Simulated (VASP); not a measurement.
# Ti2WC3 (P-3m1) in VASP: further runs, part 2 of 2

VASP 6.6.1. Earlier steps stand in the parts before.

## Step 3: Single point, PBE

INCAR reads:

```
PREC = Accurate
ENCUT = 520
EDIFF = 1E-6
ISMEAR = 0
SIGMA = 0.2
LREAL = F
LASPH = T
NELM = 80
ALGO = Normal
ISIF = 2
LWAVE = F
LCHARG = T
GGA = PE
LELF = T
LVHAR = T
NBANDS = 62
```

KPOINTS reads:

```
Automatic mesh
0
Gamma
  8 4 4
```

POSCAR reads:

```
Ti2WC3
1.0
    1.5338336656     -2.6566778391      0.0000000000
   -4.6015009966     -2.6566778391      0.0000000000
    0.0000000000      0.0000000000     -7.5374024039
Ti W C
4 2 6
Direct
    0.5000000000      0.8333333333      0.3340096597
    1.0000000000      0.3333333333      0.3340096597
    1.0000000000      0.6666666667      0.6659903403
    0.5000000000      0.1666666667      0.6659903403
    0.0000000000      1.0000000000      1.0000000000
    0.5000000000      0.5000000000      1.0000000000
    1.0000000000      0.6666666667      0.1674980161
    0.5000000000      0.1666666667      0.1674980161
    0.0000000000      1.0000000000      0.5000000000
    0.5000000000      0.5000000000      0.5000000000
    0.5000000000      0.8333333333      0.8325019839
    1.0000000000      0.3333333333      0.8325019839
```

Potentials or basis: VASP PAW PBE potentials, release 64 (Ti_sv, W_sv, C).

Run with:

```
> cat potpaw_PBE.64/Ti_sv/POTCAR potpaw_PBE.64/W_sv/POTCAR potpaw_PBE.64/C/POTCAR > POTCAR
> mpirun -np 1 vasp_std > vasp.out
```

OUTCAR:

```text
PREC = Accurate
   ENCUT = 520
   EDIFF = 1E-6
   ISMEAR = 0
   LREAL = F
   LASPH = T
   NELM = 80
   ISIF = 2
   GGA = PE

 ion  position               nearest neighbor table
   1  0.500  0.833  0.334-  10 2.17   9 2.17   9 2.17   7 2.17   7 2.17   8 2.17   6 3.08   5 3.08
                             5 3.08
   2  0.000  0.333  0.334-   9 2.17  10 2.17  10 2.17   8 2.17   8 2.17   7 2.17   5 3.08   6 3.08
                             6 3.08
   3  0.000  0.667  0.666-   9 2.17  10 2.17  10 2.17  11 2.17  11 2.17  12 2.17   5 3.08   6 3.08
                             6 3.08
   4  0.500  0.167  0.666-  10 2.17   9 2.17   9 2.17  12 2.17  12 2.17  11 2.17   6 3.08   5 3.08
                             5 3.08
   5  0.000  0.000  0.000-   7 2.18  12 2.18   8 2.18  11 2.18   8 2.18  11 2.18   6 3.07   6 3.07
                             6 3.07   6 3.07   2 3.08   3 3.08   4 3.08   1 3.08   1 3.08   4 3.08
   6  0.500  0.500  0.000-   8 2.18  11 2.18   7 2.18  12 2.18   7 2.18  12 2.18   5 3.07   5 3.07
                             5 3.07   5 3.07   1 3.08   4 3.08   3 3.08   2 3.08   2 3.08   3 3.08
   7  0.000  0.667  0.167-   1 2.17   1 2.17   2 2.17   5 2.18   6 2.18   6 2.18
   8  0.500  0.167  0.167-   2 2.17   2 2.17   1 2.17   6 2.18   5 2.18   5 2.18
   9  0.000  0.000  0.500-   2 2.17   3 2.17   4 2.17   1 2.17   1 2.17   4 2.17
  10  0.500  0.500  0.500-   1 2.17   4 2.17   3 2.17   2 2.17   2 2.17   3 2.17
  11  0.500  0.833  0.833-   3 2.17   3 2.17   4 2.17   6 2.18   5 2.18   5 2.18
  12  0.000  0.333  0.833-   4 2.17   4 2.17   3 2.17   5 2.18   6 2.18   6 2.18

  LATTYP: Found a simple orthorhombic cell.
 ALAT       =     3.0676673311
 B/A-ratio  =     1.7320508075
 C/A-ratio  =     2.4570468667

  Lattice vectors:

 A1 = (   1.5338336656,  -2.6566778391,   0.0000000000)
 A2 = (  -4.6015009966,  -2.6566778391,   0.0000000000)
 A3 = (   0.0000000000,   0.0000000000,  -7.5374024039)

Analysis of symmetry for initial positions (statically):
=====================================================================
 Subroutine PRICEL returns following result:

  LATTYP: Found a hexagonal cell.
 ALAT       =     3.0676673311
 C/A-ratio  =     2.4570468667
[... 177 lines left out ...]
   IVDW    =     0    specifies the selected vdW correction
   LEPSILON=     F    determine dielectric tensor
   LRPA    =     F    only Hartree local field effects (RPA)
 non-spin polarized calculation
 Gauss-broadening in eV      SIGMA  =   0.20
  energy-cutoff  :      520.00
  volume of cell :      122.86
 maximum number of plane-waves:      3344
   NGX = 11   NGY = 19   NGZ = 29

 number of electron     100.0000007 magnetization

 Free energy of the ion-electron system (eV)
  ---------------------------------------------------
  ext. energy  EPLUGINS =         0.00000000
  ---------------------------------------------------
  free energy    TOTEN  =      -119.35838000 eV

  energy without entropy =     -119.28382297  energy(sigma->0) =     -119.32110148

 E-fermi :  10.7825     XC(G=0): -13.0715

 val. band max:       10.7726082424   @ k =   0.2500   0.0000   0.2500
 cond. band min:      10.7853401877   @ k =   0.3750  -0.0000   0.5000
 fundamental gap:      0.0127319453
 Fermi energy:        10.7824625346

 k-point     1 :       0.0000    0.0000    0.0000
  band No.  band energies     occupation
      1     -64.3326      2.00000
      2     -64.3040      2.00000
      3     -46.4381      2.00000
      4     -46.4029      2.00000
      5     -46.3789      2.00000
      6     -46.3672      2.00000
[... 1549 lines left out ...]
     61      13.0642      0.00000
     62      13.3666      0.00000

 [... further k-points ...]
[... 5 lines left out ...]
  --------------------------------------------------------------------------------------
  -------------------------------------------------------------------------------------
  Total        0.3810880      0.2883272      0.3727089      0.0803332     -0.0370119     -0.0641065
  in kB        4.9697785      3.7600826      4.8605055      1.0476274     -0.4826734     -0.8360147
  external PRESSURE =       4.5301222 kB  Pullay stress =       0.0000000 kB

 VOLUME and BASIS-vectors are now :
 -----------------------------------------------------------------------------
  energy-cutoff  :      520.00
  volume of cell :      122.86
      direct lattice vectors                 reciprocal lattice vectors
     1.533833666 -2.656677839  0.000000000     0.162990294 -0.282307470  0.000000000
    -4.601500997 -2.656677839  0.000000000    -0.162990294 -0.094102490  0.000000000
     0.000000000  0.000000000 -7.537402404     0.000000000  0.000000000 -0.132671701

 POSITION                                       TOTAL-FORCE (eV/Angst)
 -----------------------------------------------------------------------------------
     -3.06767     -3.54224     -2.51757         0.003386      0.001955     -0.063803
     -1.53383     -0.88556     -2.51757         0.003386      0.001955     -0.063803
     -3.06767     -1.77112     -5.01984        -0.003386     -0.001955      0.063803
     -0.00000     -1.77112     -5.01984        -0.003386     -0.001955      0.063803
      0.00000      0.00000      0.00000         0.000000     -0.000000      0.000000
     -1.53383     -2.65668      0.00000         0.000000     -0.000000      0.000000
     -3.06767     -1.77112     -1.26250         0.011275      0.006510      0.019243
     -0.00000     -1.77112     -1.26250         0.011275      0.006510      0.019243
      0.00000      0.00000     -3.76870         0.000000     -0.000000      0.000000
     -1.53383     -2.65668     -3.76870         0.000000     -0.000000      0.000000
     -3.06767     -3.54224     -6.27490        -0.011275     -0.006510     -0.019243
     -1.53383     -0.88556     -6.27490        -0.011275     -0.006510     -0.019243
 -----------------------------------------------------------------------------------
    total drift:                                0.000000      0.000000      0.000000

  FREE ENERGIE OF THE ION-ELECTRON SYSTEM (eV)
  ---------------------------------------------------
  free  energy   TOTEN  =      -119.3583799968 eV

  energy  without entropy=     -119.2838229731  energy(sigma->0) =     -119.32110148
```

stdout:

```text
POSCAR found type information on POSCAR TiW C
 POSCAR found :  3 types and      12 ions
 scaLAPACK will be used
 LDA part: xc-table for (Slater+PW92), standard interpolation
 POSCAR, INCAR and KPOINTS ok, starting setup
 FFT: planning ... GRIDC
 FFT: planning ... GRID_SOFT
 FFT: planning ... GRID
 WAVECAR not read
 entering main loop
```

Wall time 8.5 min (1 thread of Intel Xeon 8259CL, shared host); peak memory 0.43 GiB.

What came out:

```
Free energy            : -119.3584 eV
Pressure               : 0.5 GPa
Largest force          : 0.064 eV/Å
Band gap on the k mesh : zero (bands 50 and 51 overlap by 1.15 eV)
```

Forces on the atoms (eV/Å):
```
Ti   0.003  0.002 -0.064
Ti   0.003  0.002 -0.064
Ti  -0.003 -0.002  0.064
Ti  -0.003 -0.002  0.064
W    0.000  0.000  0.000
W    0.000  0.000  0.000
C    0.011  0.007  0.019
C    0.011  0.007  0.019
C    0.000  0.000  0.000
C    0.000  0.000  0.000
C   -0.011 -0.007 -0.019
C   -0.011 -0.007 -0.019
```

Caveat: spin-orbit coupling is left out, which moves the levels of the heavy elements.

## Step 4: Relaxation of cell and atoms, PBE

INCAR reads:

```
PREC = Accurate
ENCUT = 600
EDIFF = 1E-6
ISMEAR = 0
SIGMA = 0.1
LREAL = F
LASPH = T
NELM = 80
ALGO = Normal
ISIF = 3
LWAVE = F
LCHARG = F
GGA = PE
IBRION = 2
NSW = 100
EDIFFG = -0.01
```

KPOINTS reads:

```
regular mesh
0
Gamma
  12 12 6
```

POSCAR reads:

```
Ti2WC3
1.0
    3.0668046687      0.0000000000      0.0000000000
   -1.5334023344      2.6559307515      0.0000000000
    0.0000000000      0.0000000000      7.5496950941
Ti W C
2 1 3
Direct
    0.3333333333      0.6666666667      0.6660904200
    0.6666666667      0.3333333333      0.3339095800
    0.0000000000      0.0000000000      0.0000000000
    0.6666666667      0.3333333333      0.8326053641
    0.0000000000      0.0000000000      0.5000000000
    0.3333333333      0.6666666667      0.1673946359
```

Run with:

```
> cat potpaw_PBE.64/Ti_sv/POTCAR potpaw_PBE.64/W_sv/POTCAR potpaw_PBE.64/C/POTCAR > POTCAR
> mpirun -np 1 vasp_std > vasp.out
```

Wall time 8.5 min (1 thread of Intel Xeon 8259CL, shared host); peak memory 0.37 GiB.

The run converged. Its results:

| Quantity | Value |
| --- | --- |
| Free energy | -59.6640 eV |
| Relaxed volume | 10.25 Å³/atom |
| Relaxed cell | a = 3.070 Å, b = 3.070 Å, c = 7.540 Å, α = 90.00°, β = 90.00°, γ = 120.00° |
| Space group after relaxing (to 0.1 Å) | P-3m1 (No. 164) |
| Energy gained by relaxing | 0.0 meV/atom |
| Ionic steps | 2 |
| Pressure after relaxing | -0.1 GPa |
| Largest force after relaxing | 0.004 eV/Å |
| Band gap on the k mesh | zero (bands 25 and 26 overlap by 1.59 eV) |

Forces on the atoms (eV/Å):
```
Ti   0.000  0.000  0.003
Ti   0.000  0.000 -0.003
W    0.000  0.000  0.000
C    0.000  0.000 -0.004
C    0.000  0.000  0.000
C    0.000  0.000  0.004
```

The path:
| step | energy change (eV) | largest force (eV/Å) | pressure (GPa) | volume (Å³) |
| --- | --- | --- | --- | --- |
| 1 | 0.0000 | 0.0275 | 0.05 | 61.49 |
| 2 | -0.0002 | 0.0040 | -0.10 | 61.52 |

Final structure:
```
Ti W C
1.0
     3.06950    0.00000    0.00000
    -1.53475    2.65827    0.00000
     0.00000    0.00000    7.53992
Ti W C
2 1 3
Direct
  0.33333 0.66667 0.66591
  0.66667 0.33333 0.33409
  0.00000 0.00000 0.00000
  0.66667 0.33333 0.83244
  0.00000 0.00000 0.50000
  0.33333 0.66667 0.16756
```

Levels at points of the mesh, in eV from the Fermi level:
```tsv
k point	band 22	band 23	band 24	band 25	band 26	band 27	band 28	band 29
(0.00, 0.00, 0.00)	-1.06	-1.06	-0.69	0.37	0.48	0.48	0.65	0.65
(0.50, 0.00, 0.00)	-3.21	-3.20	-1.17	-1.08	0.88	1.34	1.78	2.02
(0.00, 0.00, 0.50)	-2.10	-1.90	-1.90	-0.75	-0.75	0.56	0.56	1.13
(0.50, 0.00, 0.50)	-3.50	-2.42	-2.11	-0.70	-0.40	1.88	2.06	2.49
```

Caveat: spin-orbit coupling is left out, which moves the levels of the heavy elements.

## Step 5: The runs side by side

```csv
task,cell,k mesh,cutoff (eV),smearing,gap on the mesh (eV),pressure (GPa),largest force (eV/Å)
single point,"a = 3.068, b = 3.068, c = 7.537 Å, angles 90.0, 90.0, 120.0°, 6 atoms, atomic positions A",12 × 12 × 6,520,gaussian 0.1 eV,none,0.4,0.02
single point,"a = 3.068, b = 5.313, c = 7.537 Å, 12 atoms, atomic positions B",8 × 4 × 4,520,gaussian 0.2 eV,none,0.5,0.06
relaxation of cell and atoms,"relaxed from a = 3.067, b = 3.067, c = 7.550 Å, angles 90.0, 90.0, 120.0°, 6 atoms, atomic positions C",12 × 12 × 6,600,gaussian 0.1 eV,none,-0.1,-
```

Alike in all rows: level PBE; potentials or basis VASP PAW PBE potentials, release 64 (Ti_sv, W_sv, C); no spin polarisation.

Caveats: spin-orbit coupling is left out, which moves the levels of the heavy elements.

Total energies depend on the potentials used, so only differences within one code and one set of settings carry meaning.
